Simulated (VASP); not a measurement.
# Al16HO24 (a cell with a defect) in VASP: single point with PBE

Aim: the single point of Al16HO24 (a cell with a defect) with PBE.

Everything below comes from runs of VASP 6.6.1. Logs are shortened: lines on timing, memory, paths and dates and some standing lists are left out, and cuts for length are marked.

## (1) The cell of the first run

The cell holds a defect, 41 atoms: a = 11.793 Å, b = 5.815 Å, c = 5.615 Å, α = 90.00°, β = 75.94°, γ = 90.00°.

## (2) Single point, PBE, collinear spin

The input, INCAR:

```
SYSTEM = Al16HO24
  ALGO = Normal
  EDIFF = 1E-6
  ENCUT = 520
  GGA = PE
  GGA_COMPAT = .FALSE.
  ISIF = 2
  ISMEAR = -1
  ISPIN = 2
  LASPH = .TRUE.
  LCHARG = .TRUE.
  LELF = .TRUE.
  LORBIT = 11
  LREAL = Auto
  LVHAR = .TRUE.
  LWAVE = .FALSE.
  MAGMOM = 0 0 0 0 0 0 0 0 0 0 0 0 0 0 0 0 0 0 0 0 0 0 0 0.14 0 0 0 0 0 0 0 0 0 0 0 0 0 0 0 0 0.33
  NBANDS = 126
  NELM = 200
  PREC = Accurate
  SIGMA = 0.05
```

The input, KPOINTS:

```
k-points
0
G
  1 3 3
  0 0 0
```

The input, POSCAR:

```
Al16HO24
1.0
  -11.7928040000      0.0000000000      0.0000000000
    0.0000000000     -5.8149540000      0.0000000000
   -1.3644420000      0.0000000000      5.4468590000
Al O H
16 24 1
Direct
    0.5914354807      0.2456703871      0.1968271989
    0.4066184237      0.2489646522      0.7945281859
    0.8443141245      0.2560592913      0.3211166289
    0.1595624655      0.2518317428      0.6802158822
    0.0913080740      0.0012595113      0.2018625780
    0.9145336013      0.0017018191      0.7894358932
    0.3409015861      0.0005191787      0.3149371041
    0.6563274133     -0.0029566872      0.6770390054
    0.5916904985      0.7542001192      0.1977899556
    0.4095693543      0.7493445348      0.7937045919
    0.8439655094      0.7485811582      0.3217213811
    0.1598959630      0.7502960471      0.6806300659
    0.0941911702      0.5015903823      0.2024900957
    0.9098795332      0.5012049966      0.7960404336
    0.3433802536      0.5008595081      0.3147755431
    0.6553237455      0.4935856758      0.6721102933
    0.6616772061      0.2495017157      0.8822613179
    0.3357555435      0.2510565002      0.1075932019
    0.9970139264      0.2536699344      0.7403723871
    0.0066299027      0.2535860129      0.2587247072
    0.3260875091      0.2500002580      0.5627164206
    0.6752621629      0.2475237121      0.4268636291
    0.1624910492      0.0012534923      0.8891392268
    0.8524095192      0.0042218735      0.1092172571
    0.4940775859      0.0013955398      0.7388829048
    0.5015371532      0.0004969945      0.2556251227
    0.8271552966     -0.0014784296      0.5689649760
    0.1726921339      0.0003618257      0.4332250936
    0.6517348386      0.7384564005      0.8771796736
    0.3367740551      0.7500449703      0.1063618500
    0.9969471144      0.7491256165      0.7410693025
    0.0064225339      0.7492470276      0.2580683656
    0.3270939613      0.7511761916      0.5635805884
    0.6746163238      0.7467978251      0.4303487570
    0.1638634304      0.5009307038      0.8893325493
    0.8383179299      0.5028149836      0.1085205253
    0.4929442058      0.4965010901      0.7361255358
    0.5060867495      0.4994493508      0.2532428322
    0.8275018905      0.5000548586      0.5659166136
    0.1744448828      0.5016211650      0.4341142299
    0.7258543084     -0.0650779009      1.0617500839
```

Potentials or basis: VASP PAW PBE potentials, release 64 (Al, O, H).

Command:

```
$ cat potpaw_PBE.64/Al/POTCAR potpaw_PBE.64/O/POTCAR potpaw_PBE.64/H/POTCAR > POTCAR
$ mpirun -np 1 vasp_std > vasp.out
```

OUTCAR:

```text
SYSTEM = Al16HO24
   EDIFF = 1E-6
   ENCUT = 520
   GGA = PE
   ISIF = 2
   ISMEAR = -1
   ISPIN = 2
   LASPH = .TRUE.
   LORBIT = 11
   LREAL = Auto
   NELM = 200
   PREC = Accurate

 ion  position               nearest neighbor table
   1  0.591  0.246  0.197-  26 1.76  17 1.76  38 1.77  22 1.81   9 2.86   9 2.96   8 3.18  16 3.20
                             7 3.20  15 3.20   3 3.22  16 3.28   8 3.31
   2  0.407  0.249  0.795-  37 1.75  18 1.75  25 1.75  21 1.79  10 2.91  10 2.91   4 3.13  16 3.18
                             7 3.18  15 3.19   8 3.21  15 3.31   7 3.31
   3  0.844  0.256  0.321-  20 1.86  24 1.87  36 1.88  22 1.94  39 1.95  27 2.02  11 2.86  16 2.94
                            11 2.95   8 3.00   5 3.19  13 3.20  14 3.20   1 3.22   6 3.25  14 3.28
   4  0.160  0.252  0.680-  19 1.86  35 1.87  23 1.88  21 1.91  40 1.98  28 2.00  12 2.90  12 2.92
                             7 2.96  15 2.97   2 3.13   6 3.16   5 3.19  13 3.19  14 3.20  13 3.30
   5  0.091  0.001  0.202-  23 1.75  32 1.76  20 1.76  28 1.79  13 2.91  13 2.91   7 3.16  11 3.19
                             3 3.19  12 3.19   4 3.19   4 3.32  12 3.33
   6  0.915  0.002  0.789-  19 1.74  31 1.75  24 1.77  27 1.79  14 2.91  14 2.91   4 3.16  12 3.17
                            11 3.25   3 3.25   8 3.26  11 3.29   3 3.29
   7  0.341  0.001  0.315-  26 1.84  18 1.88  30 1.88  28 1.93  21 1.99  33 1.99  15 2.91  15 2.91
                            12 2.96   4 2.96   5 3.16   2 3.18  10 3.19   1 3.20   9 3.21   2 3.31
   8  0.656  0.997  0.677-  25 1.86  29 1.87  17 1.88  27 1.96  34 1.98  22 2.00  16 2.89  16 2.93
                            11 2.97   3 3.00   9 3.17  10 3.17   1 3.18   2 3.21   6 3.26   9 3.29
   9  0.592  0.754  0.198-  26 1.77  29 1.77  38 1.78  34 1.81  41 1.90   1 2.86   1 2.96   8 3.17
                            15 3.20   7 3.21  11 3.22  16 3.24   8 3.29  16 3.31
  10  0.410  0.749  0.794-  37 1.75  30 1.76  25 1.76  33 1.80   2 2.91   2 2.91  12 3.16   8 3.17
                            16 3.18  15 3.19   7 3.19  15 3.31   7 3.33
  11  0.844  0.749  0.322-  32 1.86  36 1.88  24 1.89  34 1.94  39 1.97  27 1.99   3 2.86   3 2.95
                             8 2.97  16 2.98   5 3.19  13 3.20  14 3.20   9 3.22   6 3.25  14 3.28
  12  0.160  0.750  0.681-  31 1.87  35 1.87  23 1.88  33 1.92  40 1.98  28 1.99   4 2.90   4 2.92
                             7 2.96  15 2.97  10 3.16   6 3.17  13 3.19   5 3.19  14 3.21  13 3.30
  13  0.094  0.502  0.202-  35 1.75  32 1.76  20 1.76  40 1.78   5 2.91   5 2.91  15 3.15  12 3.19
                             4 3.19   3 3.20  11 3.20   4 3.30  12 3.30
  14  0.910  0.501  0.796-  19 1.75  36 1.75  31 1.75  39 1.80   6 2.91   6 2.91   3 3.20   4 3.20
                            11 3.20  12 3.21  16 3.24   3 3.28  11 3.28
  15  0.343  0.501  0.315-  38 1.87  30 1.88  18 1.88  40 1.94  21 1.99  33 1.99   7 2.91   7 2.91
                             4 2.97  12 2.97  13 3.15  10 3.19   2 3.19   9 3.20   1 3.20   2 3.31
  16  0.655  0.494  0.672-  29 1.83  17 1.86  37 1.86  22 1.96  39 1.97  34 1.98   8 2.89   8 2.93
                             3 2.94  11 2.98  10 3.18   2 3.18   1 3.20   9 3.24  14 3.24   1 3.28
  17  0.662  0.250  0.882-   1 1.76  16 1.86   8 1.88
  18  0.336  0.251  0.108-   2 1.75   7 1.88  15 1.88
  19  0.997  0.254  0.740-   6 1.74  14 1.75   4 1.86
[... 6 lines left out ...]
  26  0.502  0.000  0.256-   1 1.76   9 1.77   7 1.84
  27  0.827  0.999  0.569-   6 1.79   8 1.96  11 1.99   3 2.02
  28  0.173  0.000  0.433-   5 1.79   7 1.93  12 1.99   4 2.00
  29  0.652  0.738  0.877-   9 1.77  16 1.83   8 1.87
[... 833 lines left out ...]
    108      14.4858      0.00000
 Fermi energy:         8.4511237973

 spin component 2

 k-point     1 :       0.0000    0.0000    0.0000
  band No.  band energies     occupation
      1     -13.7433      1.00000
      2     -13.3158      1.00000
      3     -13.0666      1.00000
      4     -12.2509      1.00000
      5     -12.1344      1.00000
      6     -12.0999      1.00000
[... 544 lines left out ...]
    107      14.3556      0.00000
    108      14.5322      0.00000
 [bands above 108 left out]

------------------------ aborting loop because EDIFF is reached ----------------------------------------

  FORCE on cell =-STRESS in cart. coord.  units (eV):
  Direction    XX          YY          ZZ          XY          YZ          ZX
  --------------------------------------------------------------------------------------
  -------------------------------------------------------------------------------------
  Total       19.5309592     19.2847277     21.7217791      0.9849274     -0.3239453     -1.7084728
  in kB       83.7769720     82.7207752     93.1743730      4.2247917     -1.3895453     -7.3284000
  external PRESSURE =      86.5573734 kB  Pullay stress =       0.0000000 kB

 VOLUME and BASIS-vectors are now :
 -----------------------------------------------------------------------------
  energy-cutoff  :      520.00
  volume of cell :      373.52
      direct lattice vectors                 reciprocal lattice vectors
   -11.792804000  0.000000000  0.000000000    -0.084797475  0.000000000 -0.021241827
     0.000000000 -5.814954000  0.000000000     0.000000000 -0.171970406  0.000000000
    -1.364442000  0.000000000  5.446859000     0.000000000  0.000000000  0.183592048

 POSITION                                       TOTAL-FORCE (eV/Angst)
 -----------------------------------------------------------------------------------
     -7.24324     -1.42856      1.07209        -0.045516      0.050692     -0.028513
     -5.87926     -1.44772      4.32768        -0.003368      0.016692     -0.016239
    -10.39498     -1.48897      1.74908         0.011929      0.035170     -0.022089
     -2.80980     -1.46439      3.70504        -0.004615     -0.008314     -0.003846
     -1.35221     -0.00732      1.09952        -0.010357      0.004119      0.012256
    -11.86206     -0.00990      4.29995        -0.057627      0.000582     -0.070149
[... 33 lines left out ...]
     -2.64952     -2.91690      2.36456        -0.005891      0.004239     -0.008477
     -8.64411     -5.43653      0.33634         0.315402     -0.524760      0.515558
 -----------------------------------------------------------------------------------
    total drift:                               -0.015948     -0.007982     -0.014174

  FREE ENERGIE OF THE ION-ELECTRON SYSTEM (eV)
  ---------------------------------------------------
  free  energy   TOTEN  =      -298.8215940236 eV

  energy  without entropy=     -298.8215885992  energy(sigma->0) =     -298.82159131

 total charge

# of ion       s       p       d       tot
------------------------------------------
    1        0.352   0.449   0.000   0.801
    2        0.359   0.463   0.000   0.821
    3        0.303   0.387   0.000   0.690
    4        0.304   0.389   0.000   0.694
    5        0.357   0.457   0.000   0.814
    6        0.358   0.461   0.000   0.820
[... 33 lines left out ...]
   40        1.549   3.638   0.000   5.187
   41        0.464   0.017   0.000   0.481
--------------------------------------------------
tot         42.942  94.226   0.000 137.168

 magnetization (x)

# of ion       s       p       d       tot
------------------------------------------
    1       -0.000   0.001   0.000   0.001
    2        0.000   0.000   0.000   0.000
    3       -0.000   0.000   0.000  -0.000
    4        0.000   0.000   0.000   0.000
    5       -0.000  -0.000   0.000  -0.000
    6       -0.001  -0.001   0.000  -0.001
[... 33 lines left out ...]
   40        0.000   0.000   0.000   0.000
   41        0.250   0.004   0.000   0.254
--------------------------------------------------
tot          0.294   0.342   0.000   0.636
```

OSZICAR:

```text
N       E                     dE             d eps       ncg     rms          rms(c)
DAV:   1     0.103927117883E+04    0.10393E+04   -0.10109E+05  2520   0.145E+03
DAV:   2    -0.259981566588E+03   -0.12993E+04   -0.12629E+04  3044   0.317E+02
DAV:   3    -0.335063251539E+03   -0.75082E+02   -0.74665E+02  3024   0.802E+01
DAV:   4    -0.335871118551E+03   -0.80787E+00   -0.80622E+00  2968   0.921E+00
DAV:   5    -0.335883072268E+03   -0.11954E-01   -0.11946E-01  2968   0.107E+00    0.375E+01
DAV:   6    -0.298535571088E+03    0.37348E+02   -0.15531E+02  2824   0.343E+01    0.130E+01
DAV:   7    -0.298739257842E+03   -0.20369E+00   -0.37092E+00  2808   0.536E+00    0.720E+00
DAV:   8    -0.298778132491E+03   -0.38875E-01   -0.35810E-01  2928   0.245E+00    0.225E+00
DAV:   9    -0.298813177969E+03   -0.35045E-01   -0.97510E-02  2904   0.123E+00    0.718E-01
DAV:  10    -0.298819648188E+03   -0.64702E-02   -0.16058E-02  2904   0.432E-01    0.448E-01
DAV:  11    -0.298821096045E+03   -0.14479E-02   -0.15989E-03  2832   0.153E-01    0.230E-01
DAV:  12    -0.298821483733E+03   -0.38769E-03   -0.78458E-04  3184   0.132E-01    0.773E-02
DAV:  13    -0.298821585014E+03   -0.10128E-03   -0.27820E-04  2896   0.676E-02    0.218E-02
DAV:  14    -0.298821594222E+03   -0.92078E-05   -0.36771E-05  2960   0.234E-02    0.118E-02
DAV:  15    -0.298821594024E+03    0.19828E-06   -0.49984E-06  2880   0.881E-03
   1 F= -.29882159E+03 E0= -.29882159E+03  d E =-.542443E-05  mag=     1.0000
```

stdout:

```text
POSCAR found type information on POSCAR AlO H
 POSCAR found :  3 types and      41 ions
 scaLAPACK will be used
 LDA part: xc-table for (Slater+PW92), standard interpolation
 POSCAR, INCAR and KPOINTS ok, starting setup
 FFT: planning ... GRIDC
 FFT: planning ... GRID_SOFT
 FFT: planning ... GRID
 WAVECAR not read
 entering main loop
```

It took 21 min on 1 thread of Oxide Virtual Turin-like, shared host; peak memory 0.7 GiB.

What came out:

* Free energy: -298.8216 eV
* Pressure: 8.7 GPa
* Largest force: 0.800 eV/Å
* Band gap on the k mesh: 1.08 eV
* Net moment: 1.00 μB per cell
* Site moments: Al +0.00, -0.00, +0.01 (each value once); O +0.03, +0.00, +0.01, +0.15, +0.02, -0.00, +0.11 (each value once); H +0.25 μB
* Valence electrons inside the program's atomic spheres: Al 0.80, 0.82, 0.69, 0.81, 0.70, 0.71 (each value once); O 5.18, 5.23, 5.22, 5.19, 5.17, 5.21 (each value once); H 0.48

Forces on the atoms (eV/Å):
```
Al  -0.046  0.051 -0.029
Al  -0.003  0.017 -0.016
Al   0.012  0.035 -0.022
Al  -0.005 -0.008 -0.004
Al  -0.010  0.004  0.012
Al  -0.058  0.001 -0.070
Al   0.020  0.011 -0.007
Al  -0.008  0.015 -0.005
Al  -0.062 -0.017 -0.044
Al   0.010  0.026 -0.012
Al  -0.013  0.047  0.025
Al  -0.004  0.011  0.002
Al   0.015  0.003  0.012
Al   0.000 -0.001 -0.024
Al  -0.035  0.016 -0.009
Al   0.006 -0.002 -0.021
O    0.036 -0.014 -0.044
O    0.021  0.011 -0.016
O   -0.054 -0.017 -0.001
O    0.025  0.014 -0.018
O    0.000  0.007  0.004
O   -0.018  0.025 -0.027
O    0.011 -0.005 -0.023
O    0.070  0.073 -0.072
O   -0.016  0.027 -0.018
O    0.063  0.018  0.010
O   -0.020  0.020 -0.007
O    0.000  0.002  0.003
O   -0.133  0.015 -0.013
O   -0.004  0.016 -0.008
O   -0.030  0.013 -0.003
O    0.005 -0.005 -0.006
O   -0.005  0.012 -0.001
O    0.008  0.046  0.027
O   -0.012 -0.001 -0.015
O   -0.019  0.006 -0.004
O    0.002  0.014 -0.009
O   -0.032  0.014 -0.044
O   -0.026  0.023 -0.008
O   -0.006  0.004 -0.008
H    0.315 -0.525  0.516
```

Caveat: the k points lie up to 0.55 Å⁻¹ apart.
